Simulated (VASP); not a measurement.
# AlAs (F-43m) in VASP: vibrations by perturbation theory with PBE

Aim: the vibrations by perturbation theory of AlAs with PBE.

All numbers are computed with VASP 6.6.1; they aren't measurements. Logs are shortened: lines on timing, memory, paths and dates and some standing lists are left out, and cuts for length are marked.

**1. The cell of the first run**

It takes space group F-43m (No. 216, cubic). Conventional cell: a = 5.661 Å, b = 5.661 Å, c = 5.661 Å, α = 90.00°, β = 90.00°, γ = 90.00°. Al (site symmetry -43m) has 4 As at 2.45 Å within 3.2 Å. As (site symmetry -43m) has 4 Al at 2.45 Å within 3.2 Å.

**2. Vibrations by perturbation theory, PBE**

Input file INCAR:

```
SYSTEM = AlAs
PREC     = Accurate       ! precision mode
ENCUT    = 500            ! plane-wave cutoff, eV
EDIFF    = 1E-8           ! SCF threshold, eV
ISMEAR   = 0              ! smearing method
SIGMA    = 0.01           ! smearing width, eV
LREAL    = .FALSE.        ! projectors in reciprocal space
LASPH    = .TRUE.         ! aspherical terms in the spheres
NELM     = 120            ! most SCF steps
ALGO     = Normal         ! electronic algorithm
ISIF     = 2              ! what is computed and relaxed
LWAVE    = .FALSE.        ! write WAVECAR
LCHARG   = .TRUE.         ! write CHGCAR
GGA      = PE             ! functional
NBANDS   = 11             ! bands
IBRION   = 8              ! ionic algorithm
NSW      = 1              ! ionic steps
GGA_COMPAT= .FALSE.
```

Input file KPOINTS:

```
regular mesh
0
G
  6 6 6
  0 0 0
```

Input file POSCAR:

```
AlAs
1.0
    0.0000000000      2.8304000000      2.8304000000
    2.8304000000      0.0000000000      2.8304000000
    2.8304000000      2.8304000000      0.0000000000
Al As
1 1
Direct
    0.0000000000      0.0000000000      0.0000000000
    0.2500000000      0.2500000000      0.2500000000
```

Potentials or basis: VASP PAW PBE potentials, release 64 (Al, As).

Started as:

```
$ cat potpaw_PBE.64/Al/POTCAR potpaw_PBE.64/As/POTCAR > POTCAR
$ mpirun -np 1 vasp_std > vasp.out
```

OUTCAR:

```text
SYSTEM = AlAs
   PREC = Accurate
   ENCUT = 500
   EDIFF = 1E-8
   ISMEAR = 0
   LREAL = .FALSE.
   LASPH = .TRUE.
   NELM = 120
   ISIF = 2
   GGA = PE
   IBRION = 8
   NSW = 1

 ion  position               nearest neighbor table
   1  0.000  0.000  0.000-   2 2.45   2 2.45   2 2.45   2 2.45
   2  0.250  0.250  0.250-   1 2.45   1 2.45   1 2.45   1 2.45

  LATTYP: Found a face centered cubic cell.
 ALAT       =     5.6608000000

  Lattice vectors:

 A1 = (   0.0000000000,   2.8304000000,   2.8304000000)
 A2 = (   2.8304000000,   0.0000000000,   2.8304000000)
 A3 = (   2.8304000000,   2.8304000000,   0.0000000000)

Analysis of symmetry for initial positions (statically):
=====================================================================
 Subroutine PRICEL returns:
 Original cell was already a primitive cell.

 Routine SETGRP: Setting up the symmetry group for a
 face centered cubic supercell.

 Subroutine GETGRP returns: Found 24 space group operations
 (whereof 24 operations were pure point group operations)
 out of a pool of 48 trial point group operations.

The static configuration has the point symmetry T_d .

Analysis of symmetry for dynamics (positions and initial velocities):
=====================================================================
 Subroutine PRICEL returns:
 Original cell was already a primitive cell.

 Routine SETGRP: Setting up the symmetry group for a
 face centered cubic supercell.

 Subroutine GETGRP returns: Found 24 space group operations
 (whereof 24 operations were pure point group operations)
 out of a pool of 48 trial point group operations.

The dynamic configuration has the point symmetry T_d .

 Subroutine INISYM returns: Found 24 space group operations
 (whereof 24 operations are pure point group operations),
 and found     1 'primitive' translations

----------------------------------------------------------------------------------------

                                     Primitive cell

  volume of cell :      45.3496

  direct lattice vectors                    reciprocal lattice vectors
     0.000000000  2.830400000  2.830400000    -0.176653477  0.176653477  0.176653477
     2.830400000  0.000000000  2.830400000     0.176653477 -0.176653477  0.176653477
     2.830400000  2.830400000  0.000000000     0.176653477  0.176653477 -0.176653477

  length of vectors
     4.002790067  4.002790067  4.002790067     0.305972797  0.305972797  0.305972797

  position of ions in fractional coordinates (direct lattice)
     0.000000000  0.000000000  0.000000000
     0.250000000  0.250000000  0.250000000

  ion indices of the primitive-cell ions
   primitive index   ion index
                 1           1
                 2           2

----------------------------------------------------------------------------------------

 KPOINTS: regular mesh

Automatic generation of k-mesh.
 Grid dimensions read from file:
 generate k-points for:    6    6    6

 Generating k-lattice:

  Cartesian coordinates                     Fractional coordinates (reciprocal lattice)
    -0.029442246  0.029442246  0.029442246     0.166666667  0.000000000  0.000000000
     0.029442246 -0.029442246  0.029442246     0.000000000  0.166666667  0.000000000
     0.029442246  0.029442246 -0.029442246     0.000000000  0.000000000  0.166666667

  Length of vectors
     0.050995466  0.050995466  0.050995466

  Shift w.r.t. Gamma in fractional coordinates (k-lattice)
     0.000000000  0.000000000  0.000000000

 Subroutine IBZKPT returns following result:
 ===========================================

 Found     16 irreducible k-points:

 Following reciprocal coordinates:
            Coordinates               Weight
  0.000000  0.000000  0.000000      1.000000
  0.166667  0.000000  0.000000      8.000000
  0.333333  0.000000  0.000000      8.000000
  0.500000  0.000000  0.000000      4.000000
  0.166667  0.166667  0.000000      6.000000
  0.333333  0.166667  0.000000     24.000000
[... 8 lines left out ...]
 -0.333333  0.333333  0.166667     24.000000
 -0.333333  0.500000  0.166667     12.000000
   k-points           NKPTS =     16   k-points in BZ     NKDIM =     16   number of bands    NBANDS=     11
   number of dos      NEDOS =    301   number of ions     NIONS =      2
   total plane-waves  NPLWV =  27000
[... 23 lines left out ...]
   POTIM  = 0.5000    time-step for ionic-motion
   TEBEG  =    0.0;   TEEND  =   0.0 temperature during run
   PSTRESS=    0.0 pullay stress
   NELECT =       8.0000    total number of electrons
   NUPDOWN=      -1.0000    fix difference up-down
   EMIN   =  10.00;   EMAX   =-10.00  energy-range for DOS
   EFERMI =   0.00;   METHOD = LEGACY
   ISMEAR =     0;   SIGMA  =   0.01  broadening in eV -4-tet -1-fermi 0-gaus
   EFERMI_NEDOS =   21; number of points for ismear=-14 and -15
   IALGO  =     38    algorithm
   IMIX   =      4    mixing-type and parameters
     AMIX     =   0.40;   BMIX     =  1.00
     AMIX_MAG =   1.60;   BMIX_MAG =  1.00
  volume/ion in A,a.u.               =      22.67       153.02
  Fermi-wavevector in a.u.,A,eV,Ry     =   0.918150  1.735052 11.469706  0.843000
  Thomas-Fermi vector in A             =   2.043199
   LORBIT       =      0    0 simple, 1 ext, 2 COOP (PROOUT), +10 PAW based schemes
   GGA     = PE    functional components
   LHFCALC =     F    Hartree Fock is set to
   AEXX    =    0.0000 exact exchange contribution
   IVDW    =     0    specifies the selected vdW correction
   LEPSILON=     F    determine dielectric tensor
   LRPA    =     F    only Hartree local field effects (RPA)
 non-spin polarized calculation
 Gauss-broadening in eV      SIGMA  =   0.01
  energy-cutoff  :      500.00
  volume of cell :       45.35
 maximum number of plane-waves:      1167
 NGX is ok and might be reduce to    30

--------------------------------------- Ionic step        1  -------------------------------------------

 number of electron       8.0000000 magnetization

 Free energy of the ion-electron system (eV)
  ---------------------------------------------------
  ext. energy  EPLUGINS =         0.00000000
  ---------------------------------------------------
  free energy    TOTEN  =        -9.36289697 eV

  energy without entropy =       -9.36289697  energy(sigma->0) =       -9.36289697

 E-fermi :   3.9953     XC(G=0):  -9.0390

 val. band max:        3.8947270149   @ k =   0.0000   0.0000   0.0000
 cond. band min:       5.3261498314   @ k =   0.5000   0.5000   0.0000
 fundamental gap:      1.4314228165
 Fermi energy:         3.9953024112

 k-point     1 :       0.0000    0.0000    0.0000
  band No.  band energies     occupation
      1      -7.9701      2.00000
      2       3.8947      2.00000
      3       3.8947      2.00000
      4       3.8947      2.00000
      5       5.9550      0.00000
      6       8.1782      0.00000
      7       8.1782      0.00000
      8       8.1782      0.00000
      9      12.7634      0.00000
     10      12.9027      0.00000
     11      12.9027      0.00000
[... 198 lines left out ...]
  band No.  band energies     occupation
      1      -5.9725      2.00000
      2      -1.3027      2.00000
      3       0.9569      2.00000
      4       1.2033      2.00000
      5       7.0635      0.00000
      6       8.0064      0.00000
      7      11.0181      0.00000
      8      11.7182      0.00000
      9      14.4879      0.00000
     10      16.1882      0.00000
     11      16.4652      0.00000

------------------------ aborting loop because EDIFF is reached ----------------------------------------

  FORCE on cell =-STRESS in cart. coord.  units (eV):
  Direction    XX          YY          ZZ          XY          YZ          ZX
  --------------------------------------------------------------------------------------
  -------------------------------------------------------------------------------------
  Total        0.7887478      0.7887478      0.7887478      0.0000000     -0.0000000     -0.0000000
  in kB       27.8660431     27.8660431     27.8660431      0.0000000     -0.0000000     -0.0000000
  external PRESSURE =      27.8660431 kB  Pullay stress =       0.0000000 kB

 VOLUME and BASIS-vectors are now :
 -----------------------------------------------------------------------------
  energy-cutoff  :      500.00
  volume of cell :       45.35
      direct lattice vectors                 reciprocal lattice vectors
     0.000000000  2.830400000  2.830400000    -0.176653477  0.176653477  0.176653477
     2.830400000  0.000000000  2.830400000     0.176653477 -0.176653477  0.176653477
     2.830400000  2.830400000  0.000000000     0.176653477  0.176653477 -0.176653477

 POSITION                                       TOTAL-FORCE (eV/Angst)
 -----------------------------------------------------------------------------------
      0.00000      0.00000      0.00000         0.000000      0.000000      0.000000
      1.41520      1.41520      1.41520        -0.000000     -0.000000     -0.000000
 -----------------------------------------------------------------------------------
    total drift:                               -0.000000     -0.000000     -0.000000

  FREE ENERGIE OF THE ION-ELECTRON SYSTEM (eV)
  ---------------------------------------------------
  free  energy   TOTEN  =        -9.3628969703 eV

  energy  without entropy=       -9.3628969703  energy(sigma->0) =       -9.36289697

[... ionic steps 2 to 3 ...]

--------------------------------------- Ionic step        4  -------------------------------------------

------------------------ aborting loop because EDIFF is reached ----------------------------------------

[... ionic steps 5 to 6 ...]

--------------------------------------- Ionic step        7  -------------------------------------------

 Free energy of the ion-electron system (eV)
  ---------------------------------------------------
  ---------------------------------------------------
  free energy    TOTEN  =        -0.04559852 eV

  energy without entropy =       -0.04559852

------------------------ aborting loop because EDIFF is reached ----------------------------------------

 INTERNAL STRAIN TENSOR  FOR ION    2  DIRECTION 1   (eV/Angst):
 -----------------------------------------------------------------------------
     0.00484  0.00000  0.00000
     0.00000  0.00028 -8.25577
     0.00000 -8.25577  0.00028

 INTERNAL STRAIN TENSOR FOR ION    2 for displacements in x,y,z  (eV/Angst):
          X           Y           Z          XY          YZ          ZX
  --------------------------------------------------------------------------------
  x     0.00000     0.00000     0.00000     0.00000    -8.25577     0.00000
  y    -0.00000    -0.00000    -0.00000     0.00000     0.00000    -8.25577
  z     0.00000     0.00000     0.00000    -8.25577     0.00000     0.00000

 SECOND DERIVATIVES (NOT SYMMETRIZED)
 ------------------------------------
               1X          1Y          1Z          2X          2Y          2Z
  1X    -9.529612    0.000000    0.000000    9.529612    0.000000    0.000000
  1Y     0.000000   -9.529612    0.000000    0.000000    9.529612    0.000000
  1Z     0.000000    0.000000   -9.529612    0.000000    0.000000    9.529612
  2X     9.531686    0.000000    0.000000   -9.531686    0.000000    0.000000
  2Y     0.000000    9.531686    0.000000    0.000000   -9.531686    0.000000
  2Z     0.000000    0.000000    9.531686    0.000000    0.000000   -9.531686

 Eigenvectors and eigenvalues of the dynamical matrix
 ----------------------------------------------------

   1 f  =   10.835791 THz    68.083285 2PiTHz  361.443096 cm-1    44.813212 meV
             X         Y         Z           dx          dy          dz
      0.000000  0.000000  0.000000     0.000000    0.857430    0.000000
      1.415200  1.415200  1.415200     0.000000   -0.514601    0.000000
[... 21 lines left out ...]
   6 f/i=    0.000520 THz     0.003269 2PiTHz    0.017353 cm-1     0.002151 meV
             X         Y         Z           dx          dy          dz
      0.000000  0.000000  0.000000     0.000000    0.000000   -0.514601
      1.415200  1.415200  1.415200     0.000000    0.000000   -0.857430

--------------------------------------------------------------------------------------------------------

 ELASTIC MODULI CONTR FROM IONIC RELAXATION (kBar)
 Direction    XX          YY          ZZ          XY          YZ          ZX
 --------------------------------------------------------------------------------
 XX          -0.0000     -0.0000     -0.0000     -0.0000      0.0000     -0.0000
 YY          -0.0000     -0.0000     -0.0000     -0.0000     -0.0000     -0.0000
 ZZ          -0.0000     -0.0000     -0.0000      0.0000     -0.0000     -0.0000
 XY          -0.0000     -0.0000      0.0000   -249.5653      0.0000      0.0000
 YZ           0.0000     -0.0000     -0.0000      0.0000   -249.5653     -0.0000
 ZX          -0.0000     -0.0000     -0.0000      0.0000     -0.0000   -249.5653
 --------------------------------------------------------------------------------
```

Wall time 61 s (1 thread of Intel Xeon 8259CL, shared host); peak memory 0.21 GiB.

What came out:

| Quantity | Value |
| --- | --- |
| Highest phonon frequency at Γ, LO-TO splitting left out | 361 cm⁻¹ |

Phonon frequencies in cm⁻¹ (negative: imaginary):
```csv
q point,frequencies
"(0.000, 0.000, 0.000)",0 0 0 361 361 361
```

Caveat: the cell stands under pressure or tension, which shifts response properties.
